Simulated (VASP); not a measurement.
# Hg in VASP: single point with PBE

Aim: the single point of Hg with PBE.

Program: VASP 6.6.1. These are calculated values, not measurements. Logs are shortened: lines on timing, memory, paths and dates and some standing lists are left out, and cuts for length are marked.

## Step 1: The cell of the first run

The cell holds a slab with vacuum, 4 atoms: a = 3.029 Å, b = 3.029 Å, c = 24.119 Å, α = 90.00°, β = 90.00°, γ = 84.97°.

## Step 2: Single point, PBE

The input, INCAR:

```
  PREC = Accurate
  ENCUT = 400
  EDIFF = 1E-6
  ISMEAR = -1
  SIGMA = 0.05
  LREAL = F
  LASPH = T
  NELM = 120
  ALGO = Normal
  ISIF = 2
  LWAVE = F
  LCHARG = T
  LDIPOL = T
  IDIPOL = 3
  DIPOL = 0.5 0.5 0.500
  GGA = PE
  LELF = T
  LVHAR = T
  LVACPOTAV = T
  NBANDS = 32
  GGA_COMPAT = F
  NELMDL = -8
```

The input, KPOINTS:

```
regular mesh
0
Gamma
  9 9 1
```

The input, POSCAR:

```
Hg
1.0
    3.0292220146      0.0000000000      0.0000000000
    0.2657824250      3.0175396793      0.0000000000
    0.0000000000      0.0000000000     24.1194020613
Hg
4
Direct
    0.6170788520      0.6170788520      0.3109529822
    0.6951314200      0.6951314200      0.4369843274
    0.7731839880      0.7731839880      0.5630156726
    0.8512365560      0.8512365560      0.6890470178
```

Potentials or basis: VASP PAW PBE potentials, release 64 (Hg).

Run with:

```
cat potpaw_PBE.64/Hg/POTCAR > POTCAR
mpirun -np 1 vasp_std > vasp.out
```

OUTCAR:

```text
PREC = Accurate
   ENCUT = 400
   EDIFF = 1E-6
   ISMEAR = -1
   LREAL = F
   LASPH = T
   NELM = 120
   ISIF = 2
   GGA = PE
   NELMDL = -8

 ion  position               nearest neighbor table
   1  0.617  0.617  0.311-   2 3.06
   2  0.695  0.695  0.437-   1 3.06   3 3.06
   3  0.773  0.773  0.563-   4 3.06   2 3.06
   4  0.851  0.851  0.689-   3 3.06

  LATTYP: Found a base centered orthorhombic cell.
 ALAT       =     4.0917165202
 B/A-ratio  =     1.0919506584
 C/A-ratio  =     5.8946903927

  Lattice vectors:

 A1 = (  -0.2657824250,  -3.0175396793,   0.0000000000)
 A2 = (   3.0292220146,   0.0000000000,   0.0000000000)
 A3 = (   0.0000000000,   0.0000000000,  24.1194020613)

Analysis of symmetry for initial positions (statically):
=====================================================================
 Subroutine PRICEL returns:
 Original cell was already a primitive cell.

 Routine SETGRP: Setting up the symmetry group for a
 base centered orthorhombic supercell.

 Subroutine GETGRP returns: Found  4 space group operations
 (whereof  2 operations were pure point group operations)
 out of a pool of  8 trial point group operations.

The static configuration has the point symmetry C_1h.
 The point group associated with its full space group is C_2h.

Analysis of symmetry for dynamics (positions and initial velocities):
=====================================================================
 Subroutine PRICEL returns:
 Original cell was already a primitive cell.

 Routine SETGRP: Setting up the symmetry group for a
 base centered orthorhombic supercell.

 Subroutine GETGRP returns: Found  4 space group operations
 (whereof  2 operations were pure point group operations)
 out of a pool of  8 trial point group operations.

The dynamic configuration has the point symmetry C_1h.
 The point group associated with its full space group is C_2h.

 Subroutine INISYM returns: Found  4 space group operations
 (whereof  2 operations are pure point group operations),
 and found     1 'primitive' translations

----------------------------------------------------------------------------------------

                                     Primitive cell

  volume of cell :     220.4706

  direct lattice vectors                    reciprocal lattice vectors
     3.029222015  0.000000000  0.000000000     0.330117765 -0.029076502  0.000000000
     0.265782425  3.017539679  0.000000000     0.000000000  0.331395808  0.000000000
     0.000000000  0.000000000 24.119402061     0.000000000  0.000000000  0.041460398

  length of vectors
     3.029222015  3.029222015 24.119402061     0.331395808  0.331395808  0.041460398

  position of ions in fractional coordinates (direct lattice)
     0.617078852  0.617078852  0.310952982
     0.695131420  0.695131420  0.436984327
     0.773183988  0.773183988  0.563015673
     0.851236556  0.851236556  0.689047018

  ion indices of the primitive-cell ions
   primitive index   ion index
                 1           1
                 2           2
                 3           3
                 4           4

----------------------------------------------------------------------------------------

 KPOINTS: regular mesh

Automatic generation of k-mesh.
 Grid dimensions read from file:
 generate k-points for:    9    9    1

 Generating k-lattice:

  Cartesian coordinates                     Fractional coordinates (reciprocal lattice)
     0.036679752 -0.003230722  0.000000000     0.111111111 -0.000000000  0.000000000
     0.000000000  0.036821756  0.000000000     0.000000000  0.111111111  0.000000000
     0.000000000  0.000000000  0.041460398     0.000000000  0.000000000  1.000000000

  Length of vectors
     0.036821756  0.036821756  0.041460398

  Shift w.r.t. Gamma in fractional coordinates (k-lattice)
     0.000000000  0.000000000  0.000000000

 Subroutine IBZKPT returns following result:
 ===========================================

 Found     25 irreducible k-points:

 Following reciprocal coordinates:
            Coordinates               Weight
  0.000000  0.000000  0.000000      1.000000
  0.111111  0.000000  0.000000      4.000000
  0.222222  0.000000  0.000000      4.000000
  0.333333 -0.000000  0.000000      4.000000
  0.444444  0.000000  0.000000      4.000000
  0.111111  0.111111  0.000000      2.000000
[... 16 lines left out ...]
 -0.333333  0.333333  0.000000      2.000000
  0.444444  0.444444  0.000000      2.000000
   k-points           NKPTS =     25   k-points in BZ     NKDIM =     25   number of bands    NBANDS=     32
   number of dos      NEDOS =    301   number of ions     NIONS =      4
   total plane-waves  NPLWV =  64000
   dimension x,y,z NGX =    20 NGY =   20 NGZ =  160
   dimension x,y,z NGXF=    40 NGYF=   40 NGZF=  320
   ions per type =               4
   NGX,Y,Z   is equivalent  to a cutoff of  10.98, 10.98, 11.03 a.u.
   NGXF,Y,Z  is equivalent  to a cutoff of  21.95, 21.95, 22.06 a.u.
 SYSTEM =  unknown system
   PREC   = accura    normal or accurate (medium, high low for compatibility)
   ISTART =      0    job   : 0-new  1-cont  2-samecut
   ICHARG =      2    charge: 1-file 2-atom 10-const
   ISPIN  =      1    spin polarized calculation?
   LNONCOLLINEAR =      F non collinear calculations
   LSORBIT =      F    spin-orbit coupling
   LASPH  =      T    aspherical Exc in radial PAW
   ENCUT  =  400.0 eV  29.40 Ry    5.42 a.u.   4.94  4.94 39.33*2*pi/ulx,y,z
   NELM   =    120;   NELMIN=  2; NELMDL= -8     # of ELM steps
   EDIFF  = 0.1E-05   stopping-criterion for ELM
   LREAL  =      F    real-space projection
   EDIFFG = 0.1E-04   stopping-criterion for IOM
   NSW    =      0    number of steps for IOM
   IBRION =     -1    ionic relax: 0-MD 1-quasi-New 2-CG
   NFREE  =      0    steps in history (QN), initial steepest desc. (CG)
   ISIF   =      2    stress and relaxation
   ISYM   =      2    0-nonsym 1-usesym 2-fastsym
   POTIM  = 0.5000    time-step for ionic-motion
   TEBEG  =    0.0;   TEEND  =   0.0 temperature during run
   PSTRESS=    0.0 pullay stress
   NELECT =      48.0000    total number of electrons
   NUPDOWN=      -1.0000    fix difference up-down
   EMIN   =  10.00;   EMAX   =-10.00  energy-range for DOS
   EFERMI =   0.00;   METHOD = LEGACY
   ISMEAR =    -1;   SIGMA  =   0.05  broadening in eV -4-tet -1-fermi 0-gaus
   EFERMI_NEDOS =   21; number of points for ismear=-14 and -15
   IALGO  =     38    algorithm
   IMIX   =      4    mixing-type and parameters
     AMIX     =   0.40;   BMIX     =  1.00
     AMIX_MAG =   1.60;   BMIX_MAG =  1.00
  volume/ion in A,a.u.               =      55.12       371.95
  Fermi-wavevector in a.u.,A,eV,Ry     =   0.984854  1.861104 13.196790  0.969937
  Thomas-Fermi vector in A             =   2.116117
   LORBIT       =      0    0 simple, 1 ext, 2 COOP (PROOUT), +10 PAW based schemes
   GGA     = PE    functional components
   LHFCALC =     F    Hartree Fock is set to
   AEXX    =    0.0000 exact exchange contribution
   IVDW    =     0    specifies the selected vdW correction
   LEPSILON=     F    determine dielectric tensor
   LRPA    =     F    only Hartree local field effects (RPA)
 non-spin polarized calculation
  energy-cutoff  :      400.00
  volume of cell :      220.47
 maximum number of plane-waves:      4066
   NGX =  9   NGY =  9   NGZ = 79

 dipolmoment           0.000000      0.000000     -0.000000 electrons x Angstroem

 number of electron      48.0000005 magnetization

 dipolmoment           0.000000      0.000000      0.000004 electrons x Angstroem

 Free energy of the ion-electron system (eV)
  ---------------------------------------------------
  ext. energy  EPLUGINS =         0.00000000
  ---------------------------------------------------
  free energy    TOTEN  =        -0.45601026 eV

  energy without entropy =       -0.44604700  energy(sigma->0) =       -0.45102863

 E-fermi :  -1.2314     XC(G=0):  -5.4797

 val. band max:       -1.2513919739   @ k =  -0.4444   0.2222   0.0000
 cond. band min:      -1.0912018048   @ k =   0.4444   0.0000   0.0000
 fundamental gap:      0.1601901691
 Fermi energy:        -1.2314469250

 k-point     1 :       0.0000    0.0000    0.0000
  band No.  band energies     occupation
      1      -9.1421      2.00000
      2      -8.9680      2.00000
      3      -8.9548      2.00000
      4      -8.9179      2.00000
      5      -8.8739      2.00000
      6      -8.8416      2.00000
[... 24 lines left out ...]
     31       5.1784      0.00000
     32       7.1960      0.00000

 k-point     2 :       0.1111    0.0000    0.0000
  band No.  band energies     occupation
      1      -8.9966      2.00000
      2      -8.9074      2.00000
      3      -8.8360      2.00000
      4      -8.7918      2.00000
      5      -8.7659      2.00000
      6      -8.7268      2.00000
[... 24 lines left out ...]
     31       5.3877      0.00000
     32       7.0225      0.00000

 k-point     3 :       0.2222    0.0000    0.0000
  band No.  band energies     occupation
      1      -8.8936      2.00000
      2      -8.8366      2.00000
      3      -8.7724      2.00000
      4      -8.7274      2.00000
      5      -8.6475      2.00000
      6      -8.2039      2.00000
[... 24 lines left out ...]
     31       4.5523      0.00000
     32       5.4667      0.00000

 k-point     4 :       0.3333   -0.0000    0.0000
  band No.  band energies     occupation
      1      -8.8156      2.00000
      2      -8.7634      2.00000
      3      -8.7051      2.00000
      4      -8.6640      2.00000
      5      -8.5391      2.00000
      6      -8.4203      2.00000
[... 24 lines left out ...]
     31       3.8738      0.00000
     32       4.8814      0.00000

 k-point     5 :       0.4444    0.0000    0.0000
  band No.  band energies     occupation
      1      -8.7736      2.00000
      2      -8.7200      2.00000
      3      -8.6649      2.00000
      4      -8.6292      2.00000
      5      -8.6110      2.00000
      6      -8.4662      2.00000
[... 584 lines left out ...]
     31       4.7382      0.00000
     32       5.0913      0.00000

 k-point    22 :      -0.4444    0.3333    0.0000
  band No.  band energies     occupation
      1      -8.4691      2.00000
      2      -8.4552      2.00000
      3      -8.4189      2.00000
      4      -8.3954      2.00000
      5      -8.3483      2.00000
      6      -8.2960      2.00000
[... 24 lines left out ...]
     31       4.2279      0.00000
     32       5.1922      0.00000

 k-point    23 :      -0.3333    0.3333    0.0000
  band No.  band energies     occupation
      1      -8.4329      2.00000
      2      -8.2960      2.00000
      3      -8.2733      2.00000
      4      -8.2617      2.00000
      5      -8.2433      2.00000
      6      -8.1530      2.00000
[... 24 lines left out ...]
     31       4.0204      0.00000
     32       4.2876      0.00000

 k-point    24 :       0.4444    0.4444    0.0000
  band No.  band energies     occupation
      1      -8.6796      2.00000
      2      -8.6216      2.00000
      3      -8.5579      2.00000
      4      -8.5377      2.00000
      5      -8.3896      2.00000
      6      -8.3639      2.00000
[... 24 lines left out ...]
     31       3.7961      0.00000
     32       4.1021      0.00000

 [... further k-points ...]
[... 5 lines left out ...]
  --------------------------------------------------------------------------------------
  -------------------------------------------------------------------------------------
  Total        1.0757803      1.0907925      1.1867805     -0.0852203      0.0913552      0.0997554
  in kB        7.8177815      7.9268768      8.6244293     -0.6193028      0.6638859      0.7249305
  external PRESSURE =       8.1230292 kB  Pullay stress =       0.0000000 kB

 VOLUME and BASIS-vectors are now :
 -----------------------------------------------------------------------------
  energy-cutoff  :      400.00
  volume of cell :      220.47
      direct lattice vectors                 reciprocal lattice vectors
     3.029222015  0.000000000  0.000000000     0.330117765 -0.029076502  0.000000000
     0.265782425  3.017539679  0.000000000     0.000000000  0.331395808  0.000000000
     0.000000000  0.000000000 24.119402061     0.000000000  0.000000000  0.041460398

 POSITION                                       TOTAL-FORCE (eV/Angst)
 -----------------------------------------------------------------------------------
      2.03328      1.86206      7.50000        -0.013887     -0.012717     -0.182620
      2.29046      2.09759     10.53980         0.009786      0.008962      0.135874
      2.54764      2.33311     13.57960        -0.009786     -0.008962     -0.135874
      2.80483      2.56864     16.61940         0.013887      0.012717      0.182620
 -----------------------------------------------------------------------------------
    total drift:                               -0.000047     -0.000043      0.000335

  FREE ENERGIE OF THE ION-ELECTRON SYSTEM (eV)
  ---------------------------------------------------
  free  energy   TOTEN  =        -0.4560102597 eV

  energy  without entropy=       -0.4460470002  energy(sigma->0) =       -0.45102863

 vacuum level on the upper side and lower side of the slab         2.945         2.945
```

It took 2.2 min on 1 thread of Intel Xeon 8481C, shared host; peak memory 0.27 GiB.

What came out:

| Quantity | Value |
| --- | --- |
| Free energy | -0.4560 eV |
| Largest force | 0.184 eV/Å |
| Band gap on the k mesh | zero (bands 24 and 25 overlap by 2.60 eV) |

Forces in eV/Å, atoms in the order of the input:
```
Hg  -0.014 -0.013 -0.183
Hg   0.010  0.009  0.136
Hg  -0.010 -0.009 -0.136
Hg   0.014  0.013  0.183
```

Caveat: spin-orbit coupling is left out, which moves the levels of the heavy elements.

The gap in the log of VASP goes by the Fermi energy; the results here count the filled bands.